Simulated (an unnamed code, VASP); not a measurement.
## One calculation of WSe2, two programs

```
W Se
1.0
     3.31442    0.00000    0.00000
    -1.65721    2.87038    0.00000
     0.00000    0.00000   29.80009
W Se
3 6
Direct
  0.66074 0.33224 0.99906
  0.32741 0.66557 0.76900
  0.32741 0.66557 0.22912
  0.32741 0.66557 0.05483
  0.66074 0.33224 0.82478
  0.71406 0.34210 0.29331
  0.32741 0.66557 0.94329
  0.66074 0.33224 0.71326
  0.66074 0.33224 0.17334
```

Change from the starting cell: atom 6 moved 0.30 Å.

Alike in both runs: task single point; functional r2SCAN; k mesh 6 × 6 × 1; occupations gaussian, width 0.05 eV; no spin polarisation.

|  | VASP | unnamed code |
| --- | --- | --- |
| version | VASP 6.6.1 | unnamed code |
| potentials or method | VASP PAW PBE potentials, release 64 (W_sv, Se) | scalar-relativistic, plane waves, PAW |
| plane-wave cutoff (eV) | 520 | 500 |
| valence electrons in the cell | 78 | 138 |

```tsv
	VASP	unnamed code	unnamed code less VASP
gap on the k mesh at the Fermi level (eV)	1.23	1.23	+0.005
least direct gap on the mesh (eV)	1.57	1.57	+0.002
rms of the force components (eV/Å)	0.776	0.779	+0.0028
```

VASP's potentials were made for PBE, not for r2SCAN. Atom by atom the forces differ by 0.019 eV/Å (rms over components). The functional is the same, so the differences come from potentials, cutoffs and numerics. VASP's potentials hold 78 valence electrons a cell and the unnamed code's 138, so a difference there can come from the potentials and not from the codes.

Neither program's run includes spin-orbit coupling.

Run times:

- unnamed code: 78 s of wall time on 2 threads of an Intel Xeon at 2.5 GHz (Skylake/Cascade Lake), started by `dft run input.yaml --threads 2 --pin off --max-ram 5120MiB --backend cpu --events-out ev --progress --plain --runs-dir out`.

Each run was timed once on a shared host, so it is rough. A run may also have computed things that aren't shown. The unnamed code was a development build.
